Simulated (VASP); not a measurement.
# Ti3O4 (Cmmm) in VASP: further runs

Ti3O4 is run at these levels: PBEsol; tasks: single point.

Program: VASP 6.6.1. These are calculated values, not measurements. Logs are shortened: lines on timing, memory, paths and dates and some standing lists are left out, and cuts for length are marked.

### 1 The cell of the first run

Symmetry: Cmmm, No. 65, orthorhombic system. The conventional cell has a = 5.826 Å, b = 8.061 Å, c = 2.969 Å, α = 90.00°, β = 90.00°, γ = 90.00°. Within 2.7 Å of Ti (site symmetry mmm) lie 6 O at 2.02 to 2.12 Å. Within 2.7 Å of Ti (site symmetry 2/m) lie 6 O at 2.02 to 2.08 Å. Within 3.1 Å of O (site symmetry 2mm) lie 4 Ti at 2.02 Å and 12 O at 2.73 to 3.10 Å. O (site symmetry m2m) has 5 Ti at 2.08 to 2.12 Å and 12 O at 2.87 to 2.97 Å within 3.0 Å.

### 2 Single point, PBEsol (atoms displaced along a vibrational mode)

INCAR

```
SYSTEM = Ti3O4
PREC     = Accurate       ! precision mode
ENCUT    = 520            ! plane-wave cutoff, eV
EDIFF    = 1E-6           ! SCF threshold, eV
ISMEAR   = 0              ! smearing method
SIGMA    = 0.15           ! smearing width, eV
LREAL    = .False.        ! projectors in reciprocal space
LASPH    = .True.         ! aspherical terms in the spheres
NELM     = 100            ! most SCF steps
ALGO     = Normal         ! electronic algorithm
ISIF     = 2              ! what is computed and relaxed
LWAVE    = .False.        ! write WAVECAR
LCHARG   = .False.        ! write CHGCAR
GGA      = PS             ! functional
NBANDS   = 39             ! bands
```

KPOINTS

```
regular mesh
0
Gamma
  8 8 14
  0 0 0
```

POSCAR

```
Ti3O4
1.0
    2.9128162305     -4.0303540204      0.0000000000
    2.9128162305      4.0303540204      0.0000000000
    0.0000000000      0.0000000000      2.9690273776
Ti O
3 4
Direct
    0.0000000000      0.0000000000      0.5000000000
    0.5000000000      0.0000000000      0.0000000000
    0.0000000000      0.5000000000      0.0000000000
    0.7658109392      0.7658109392      0.0000000000
    0.2625983126      0.7374016874      0.5000000000
    0.2341890608      0.2341890608      0.0000000000
    0.7374016874      0.2625983126      0.5000000000
```

Potentials or basis: VASP PAW PBE potentials, release 64 (Ti_sv, O).

Run with:

```sh
cat potpaw_PBE.64/Ti_sv/POTCAR potpaw_PBE.64/O/POTCAR > POTCAR
mpirun -np 1 vasp_std > vasp.out
```

OUTCAR:

```text
SYSTEM = Ti3O4
   PREC = Accurate
   ENCUT = 520
   EDIFF = 1E-6
   ISMEAR = 0
   LREAL = .False.
   LASPH = .True.
   NELM = 100
   ISIF = 2
   GGA = PS

 ion  position               nearest neighbor table
   1  0.000  0.000  0.500-   4 2.02   6 2.02   4 2.02   6 2.02   5 2.12   7 2.12   2 2.90   3 2.90
                             2 2.90   3 2.90   3 2.90   3 2.90   2 2.90   2 2.90
   2  0.500  0.000  0.000-   4 2.02   6 2.02   5 2.08   7 2.08   5 2.08   7 2.08   1 2.90   1 2.90
                             1 2.90   1 2.90   3 2.91   3 2.91
   3  0.000  0.500  0.000-   4 2.02   6 2.02   5 2.08   7 2.08   5 2.08   7 2.08   1 2.90   1 2.90
                             1 2.90   1 2.90   2 2.91   2 2.91
   4  0.766  0.766  0.000-   1 2.02   1 2.02   3 2.02   2 2.02
   5  0.263  0.737  0.500-   2 2.08   3 2.08   2 2.08   3 2.08   1 2.12
   6  0.234  0.234  0.000-   1 2.02   1 2.02   3 2.02   2 2.02
   7  0.737  0.263  0.500-   2 2.08   3 2.08   2 2.08   3 2.08   1 2.12

  LATTYP: Found a base centered orthorhombic cell.
 ALAT       =     5.8256324610
 B/A-ratio  =     1.3836623053
 C/A-ratio  =     0.5096489347

  Lattice vectors:

 A1 = (   2.9128162305,  -4.0303540204,   0.0000000000)
 A2 = (   2.9128162305,   4.0303540204,   0.0000000000)
 A3 = (   0.0000000000,   0.0000000000,   2.9690273776)

Analysis of symmetry for initial positions (statically):
=====================================================================
 Subroutine PRICEL returns:
 Original cell was already a primitive cell.

 Routine SETGRP: Setting up the symmetry group for a
 base centered orthorhombic supercell.

 Subroutine GETGRP returns: Found  8 space group operations
 (whereof  8 operations were pure point group operations)
 out of a pool of  8 trial point group operations.

The static configuration has the point symmetry D_2h.

Analysis of symmetry for dynamics (positions and initial velocities):
=====================================================================
 Subroutine PRICEL returns:
 Original cell was already a primitive cell.

 Routine SETGRP: Setting up the symmetry group for a
 base centered orthorhombic supercell.

 Subroutine GETGRP returns: Found  8 space group operations
 (whereof  8 operations were pure point group operations)
 out of a pool of  8 trial point group operations.

The dynamic configuration has the point symmetry D_2h.

 Subroutine INISYM returns: Found  8 space group operations
 (whereof  8 operations are pure point group operations),
 and found     1 'primitive' translations

----------------------------------------------------------------------------------------

                                     Primitive cell

  volume of cell :      69.7109

  direct lattice vectors                    reciprocal lattice vectors
     2.912816230 -4.030354020  0.000000000     0.171655182 -0.124058581  0.000000000
     2.912816230  4.030354020  0.000000000     0.171655182  0.124058581  0.000000000
     0.000000000  0.000000000  2.969027378     0.000000000  0.000000000  0.336810636

  length of vectors
     4.972750941  4.972750941  2.969027378     0.211792429  0.211792429  0.336810636

  position of ions in fractional coordinates (direct lattice)
     0.000000000  0.000000000  0.500000000
     0.500000000  0.000000000  0.000000000
     0.000000000  0.500000000  0.000000000
     0.765810939  0.765810939  0.000000000
     0.262598313  0.737401687  0.500000000
     0.234189061  0.234189061  0.000000000
     0.737401687  0.262598313  0.500000000

  ion indices of the primitive-cell ions
   primitive index   ion index
                 1           1
                 2           2
                 3           3
                 4           4
                 5           5
                 6           6
                 7           7

----------------------------------------------------------------------------------------

 KPOINTS: regular mesh

Automatic generation of k-mesh.
 Grid dimensions read from file:
 generate k-points for:    8    8   14

 Generating k-lattice:

  Cartesian coordinates                     Fractional coordinates (reciprocal lattice)
     0.021456898 -0.015507323  0.000000000     0.125000000  0.000000000  0.000000000
     0.021456898  0.015507323  0.000000000     0.000000000  0.125000000  0.000000000
     0.000000000  0.000000000  0.024057903     0.000000000  0.000000000  0.071428571

  Length of vectors
     0.026474054  0.026474054  0.024057903

  Shift w.r.t. Gamma in fractional coordinates (k-lattice)
     0.000000000  0.000000000  0.000000000

 Subroutine IBZKPT returns following result:
 ===========================================

 Found    168 irreducible k-points:

 Following reciprocal coordinates:
            Coordinates               Weight
  0.000000  0.000000  0.000000      1.000000
  0.125000  0.000000  0.000000      4.000000
  0.250000  0.000000  0.000000      4.000000
  0.375000  0.000000  0.000000      4.000000
[... 40 lines left out ...]
   EFERMI_NEDOS =   21; number of points for ismear=-14 and -15
   IALGO  =     38    algorithm
   IMIX   =      4    mixing-type and parameters
     AMIX     =   0.40;   BMIX     =  1.00
     AMIX_MAG =   1.60;   BMIX_MAG =  1.00
  volume/ion in A,a.u.               =       9.96        67.20
  Fermi-wavevector in a.u.,A,eV,Ry     =   1.557250  2.942776 32.994515  2.425028
  Thomas-Fermi vector in A             =   2.660928
   LORBIT       =      0    0 simple, 1 ext, 2 COOP (PROOUT), +10 PAW based schemes
   GGA     = PS    functional components
   LHFCALC =     F    Hartree Fock is set to
   AEXX    =    0.0000 exact exchange contribution
   IVDW    =     0    specifies the selected vdW correction
   LEPSILON=     F    determine dielectric tensor
   LRPA    =     F    only Hartree local field effects (RPA)
 non-spin polarized calculation
 Gauss-broadening in eV      SIGMA  =   0.15
  energy-cutoff  :      520.00
  volume of cell :       69.71
 maximum number of plane-waves:      1898
 NGX is ok and might be reduce to    40

 number of electron      59.9999989 magnetization

 Free energy of the ion-electron system (eV)
  ---------------------------------------------------
  ext. energy  EPLUGINS =         0.00000000
  ---------------------------------------------------
  free energy    TOTEN  =       -65.92483621 eV

  energy without entropy =      -65.89376497  energy(sigma->0) =      -65.90930059

 E-fermi :   9.5040     XC(G=0): -12.3994

 val. band max:        9.5011399375   @ k =   0.3750   0.2500   0.0714
 cond. band min:       9.5040448744   @ k =   0.0000   0.0000   0.0714
 fundamental gap:      0.0029049369
 Fermi energy:         9.5040448521

 k-point     1 :       0.0000    0.0000    0.0000
  band No.  band energies     occupation
      1     -48.4075      2.00000
      2     -48.3370      2.00000
      3     -48.1365      2.00000
      4     -25.3031      2.00000
      5     -25.1476      2.00000
      6     -24.8407      2.00000
[... 31 lines left out ...]
     38      11.6377      0.00000
     39      11.7030      0.00000

 k-point     2 :       0.1250    0.0000    0.0000
  band No.  band energies     occupation
      1     -48.4044      2.00000
      2     -48.3390      2.00000
      3     -48.1378      2.00000
      4     -25.2813      2.00000
      5     -25.1363      2.00000
      6     -24.8357      2.00000
[... 31 lines left out ...]
     38      11.5957      0.00000
     39      11.6640      0.00000

 k-point     3 :       0.2500    0.0000    0.0000
  band No.  band energies     occupation
      1     -48.3956      2.00000
      2     -48.3447      2.00000
      3     -48.1410      2.00000
      4     -25.2271      2.00000
      5     -25.0994      2.00000
      6     -24.8204      2.00000
[... 832 lines left out ...]
 k-point    23 :       0.1250    0.0000    0.0714
  band No.  band energies     occupation
      1     -48.4015      2.00000
      2     -48.3372      2.00000
      3     -48.1366      2.00000
      4     -25.2702      2.00000
      5     -25.1259      2.00000
      6     -24.8323      2.00000
[... 31 lines left out ...]
     38      11.5405      0.00000
     39      11.6533      0.00000

 k-point    24 :       0.2500    0.0000    0.0714
  band No.  band energies     occupation
      1     -48.3929      2.00000
      2     -48.3429      2.00000
      3     -48.1397      2.00000
      4     -25.2170      2.00000
      5     -25.0916      2.00000
      6     -24.8188      2.00000
[... 31 lines left out ...]
     38      11.5863      0.00000
     39      11.7587      0.00000

 [... further k-points ...]

------------------------ aborting loop because EDIFF is reached ----------------------------------------

  FORCE on cell =-STRESS in cart. coord.  units (eV):
  Direction    XX          YY          ZZ          XY          YZ          ZX
  --------------------------------------------------------------------------------------
  -------------------------------------------------------------------------------------
  Total        0.5743732     -0.4958628      0.7966149     -0.0000000      0.0000000      0.0000000
  in kB       13.2009222    -11.3965038     18.3087420     -0.0000000      0.0000000      0.0000000
  external PRESSURE =       6.7043868 kB  Pullay stress =       0.0000000 kB

 VOLUME and BASIS-vectors are now :
 -----------------------------------------------------------------------------
  energy-cutoff  :      520.00
  volume of cell :       69.71
      direct lattice vectors                 reciprocal lattice vectors
     2.912816230 -4.030354020  0.000000000     0.171655182 -0.124058581  0.000000000
     2.912816230  4.030354020  0.000000000     0.171655182  0.124058581  0.000000000
     0.000000000  0.000000000  2.969027378     0.000000000  0.000000000  0.336810636

 POSITION                                       TOTAL-FORCE (eV/Angst)
 -----------------------------------------------------------------------------------
      0.00000      0.00000      1.48451         0.000000      0.000000      0.000000
      1.45641     -2.01518      0.00000         0.000000      0.000000      0.000000
      1.45641      2.01518      0.00000         0.000000      0.000000      0.000000
      4.46133      0.00000      0.00000        -0.221232      0.000000      0.000000
      2.91282      1.91363      1.48451         0.000000      0.309423      0.000000
      1.36430      0.00000      0.00000         0.221232      0.000000     -0.000000
      2.91282     -1.91363      1.48451         0.000000     -0.309423     -0.000000
 -----------------------------------------------------------------------------------
    total drift:                               -0.000000      0.000000      0.000000

  FREE ENERGIE OF THE ION-ELECTRON SYSTEM (eV)
  ---------------------------------------------------
  free  energy   TOTEN  =       -65.9248362127 eV

  energy  without entropy=      -65.8937649653  energy(sigma->0) =      -65.90930059
```

Wall time 13 min (1 thread of Intel Xeon 8259CL, shared host); peak memory 0.44 GiB.

Results:

| Property | Result |
| --- | --- |
| Free energy | -65.9248 eV |
| Pressure | 0.7 GPa |
| Largest force | 0.309 eV/Å |
| Band gap on the k mesh | zero (bands 30 and 31 overlap by 1.06 eV) |

Forces in eV/Å, atoms in the order of the input:
```
Ti   0.000  0.000  0.000
Ti   0.000  0.000  0.000
Ti   0.000  0.000  0.000
O   -0.221  0.000  0.000
O    0.000  0.309  0.000
O    0.221  0.000  0.000
O    0.000 -0.309  0.000
```

Levels at points of the mesh, in eV from the Fermi level:
```
           k point  band 28  band 29  band 30  band 31  band 32  band 33
(0.00, 0.00, 0.00)    -3.89    -2.58    -0.47    -0.02     0.45     0.90
(0.50, 0.00, 0.00)    -4.08    -0.70    -0.58     0.12     0.46     0.61
(0.50, 0.50, 0.00)    -4.56    -2.35     0.16     0.71     0.77     0.95
(0.00, 0.00, 0.50)    -5.06     0.45     0.46     0.66     0.74     0.86
(0.50, 0.00, 0.50)    -4.65    -0.87    -0.67     0.45     0.46     1.67
(0.50, 0.50, 0.50)    -4.89    -2.42    -2.10     1.22     1.50     1.69
```

Caveat: the cell differs from its parent crystal (atoms displaced along a vibrational mode); the PAW data sets were made with another functional, which shifts forces and pressure a little; semilocal functionals often make such compounds metallic where correlation or magnetic order opens a gap, which also shifts bond lengths.

### 3 Single point, PBEsol (atoms displaced along a vibrational mode)

INCAR

```
SYSTEM = Ti3O4
ALGO = Normal
EDIFF = 1E-7
ENCUT = 520
GGA = PS
ISIF = 2
ISMEAR = 0
LASPH = .True.
LCHARG = .True.
LELF = .True.
LREAL = .False.
LVHAR = .True.
LWAVE = .False.
NBANDS = 39
NELM = 60
PREC = Accurate
SIGMA = 0.15
```

KPOINTS

```
k-points
0
Gamma
  8 8 14
  0 0 0
```

POSCAR

```
Ti3O4
1.0
    2.9128162305     -4.0303540204      0.0000000000
    2.9128162305      4.0303540204      0.0000000000
    0.0000000000      0.0000000000      2.9690273776
Ti O
3 4
Direct
    0.0000000000      0.0000000000      0.5000000000
    0.5000000000      0.0000000000      0.0000000000
    0.0000000000      0.5000000000      0.0000000000
    0.7748938243      0.7748938243      0.0000000000
    0.2737635849      0.7262364151      0.5000000000
    0.2251061757      0.2251061757      0.0000000000
    0.7262364151      0.2737635849      0.5000000000
```

Potentials or basis: VASP PAW PBE potentials, release 64 (Ti_sv, O).

Run with:

```sh
cat potpaw_PBE.64/Ti_sv/POTCAR potpaw_PBE.64/O/POTCAR > POTCAR
mpirun -np 1 vasp_std > vasp.out
```

Wall time 16 min (1 thread of Intel Xeon 8259CL, shared host); peak memory 0.44 GiB.

The run converged. Its results:

| Item | Value |
| --- | --- |
| Free energy | -65.7366 eV |
| Pressure | 0.9 GPa |
| Largest force | 1.104 eV/Å |
| Band gap on the k mesh | zero (bands 30 and 31 overlap by 0.88 eV) |

Forces on the atoms (eV/Å):
```
Ti   0.000  0.000  0.000
Ti   0.000  0.000  0.000
Ti   0.000  0.000  0.000
O   -0.904  0.000  0.000
O    0.000  1.104  0.000
O    0.904  0.000  0.000
O    0.000 -1.104  0.000
```

Stress tensor (GPa, compression positive):
```
 4.76  0.00  0.00
 0.00 -5.95  0.00
 0.00  0.00  4.00
```

Levels at points of the mesh, in eV from the Fermi level:
```tsv
k point	band 27	band 28	band 29	band 30	band 31	band 32	band 33	band 34
(0.00, 0.00, 0.00)	-4.14	-3.82	-2.48	-0.55	-0.01	0.58	0.95	1.01
(0.50, 0.00, 0.00)	-4.59	-3.92	-0.63	-0.54	0.04	0.53	0.74	0.88
(0.50, 0.50, 0.00)	-4.87	-4.52	-2.31	0.40	0.77	0.81	0.87	1.02
(0.00, 0.00, 0.50)	-5.70	-5.02	0.33	0.37	0.63	0.83	0.86	0.92
(0.50, 0.00, 0.50)	-5.39	-4.59	-0.96	-0.64	0.44	0.45	1.61	1.71
(0.50, 0.50, 0.50)	-4.87	-4.84	-2.50	-2.06	1.28	1.46	1.51	1.72
```

Caveat: the cell differs from its parent crystal (atoms displaced along a vibrational mode); the stress differs along the axes, from -6 to 5 GPa; the PAW data sets were made with another functional, which shifts forces and pressure a little; semilocal functionals often make such compounds metallic where correlation or magnetic order opens a gap, which also shifts bond lengths.

### 4 Single point, PBEsol (atoms displaced along a vibrational mode)

INCAR

```
PREC = Accurate
ENCUT = 520
EDIFF = 1E-6
ISMEAR = 0
SIGMA = 0.15
LREAL = F
LASPH = T
NELM = 100
ALGO = Normal
ISIF = 2
LWAVE = F
LCHARG = F
GGA = PS
NBANDS = 39
```

KPOINTS

```
regular mesh
0
Gamma
  8 8 14
```

POSCAR

```
Ti3O4
1.0
    2.9128162305     -4.0303540204      0.0000000000
    2.9128162305      4.0303540204      0.0000000000
    0.0000000000      0.0000000000      2.9690273776
Ti O
3 4
Direct
    0.0000000000      0.0000000000      0.5000000000
    0.5000000000      0.0000000000      0.0000000000
    0.0000000000      0.5000000000      0.0000000000
    0.7537004257      0.7537004257      0.0000000000
    0.2477112829      0.7522887171      0.5000000000
    0.2462995743      0.2462995743      0.0000000000
    0.7522887171      0.2477112829      0.5000000000
```

Run with:

```sh
cat potpaw_PBE.64/Ti_sv/POTCAR potpaw_PBE.64/O/POTCAR > POTCAR
mpirun -np 1 vasp_std > vasp.out
```

It took 13 min on 1 thread of Intel Xeon 8259CL, shared host; peak memory 0.44 GiB.

It converged, with:

```yaml
Free_energy: -65.8195 eV
Pressure: 1.8 GPa
Largest_force: 1.099 eV/Å
Band_gap_on_the_k_mesh: zero (bands 30 and 31 overlap by 1.31 eV)
```

Forces in eV/Å, atoms in the order of the input:
```
Ti   0.000  0.000  0.000
Ti   0.000  0.000  0.000
Ti   0.000  0.000  0.000
O    0.470  0.000  0.000
O    0.000 -1.099  0.000
O   -0.470  0.000  0.000
O    0.000  1.099  0.000
```

Stress tensor (GPa, compression positive):
```
-1.72  0.00  0.00
 0.00  7.66  0.00
 0.00  0.00 -0.51
```

Levels at points of the mesh, in eV from the Fermi level:
```csv
k point,band 28,band 29,band 30,band 31,band 32,band 33
"(0.00, 0.00, 0.00)",-3.89,-2.69,-0.35,-0.04,0.33,0.84
"(0.50, 0.00, 0.00)",-4.27,-0.84,-0.65,0.25,0.37,0.54
"(0.50, 0.50, 0.00)",-4.53,-2.40,-0.11,0.63,0.64,1.04
"(0.00, 0.00, 0.50)",-5.02,0.58,0.66,0.69,0.71,0.77
"(0.50, 0.00, 0.50)",-4.70,-0.71,-0.64,0.45,0.46,1.61
"(0.50, 0.50, 0.50)",-4.86,-2.24,-2.10,1.16,1.56,1.62
```

Caveat: the cell differs from its parent crystal (atoms displaced along a vibrational mode); the stress differs along the axes, from -2 to 8 GPa; the PAW data sets were made with another functional, which shifts forces and pressure a little; semilocal functionals often make such compounds metallic where correlation or magnetic order opens a gap, which also shifts bond lengths.

### 5 The runs side by side

```csv
cell,gap on the mesh (eV),pressure (GPa),largest force (eV/Å)
"as given, atomic positions A",none,0.7,0.31
"as given, atomic positions B",none,0.9,1.10
"as given, atomic positions C",none,1.8,1.10
```

Alike in all rows: task single point; level PBEsol; potentials or basis VASP PAW PBE potentials, release 64 (Ti_sv, O); no spin polarisation; k mesh 8 × 8 × 14; cutoff (eV) 520; smearing gaussian 0.15 eV.

Caveats: the PAW data sets were made with another functional, which shifts forces and pressure a little; semilocal functionals often make such compounds metallic where correlation or magnetic order opens a gap, which also shifts bond lengths; the stress differs along the axes, from -6 to 5 GPa (at least some runs); the stress differs along the axes, from -2 to 8 GPa (at least some runs).

Total energies depend on the potentials used, so only differences within one code and one set of settings carry meaning.
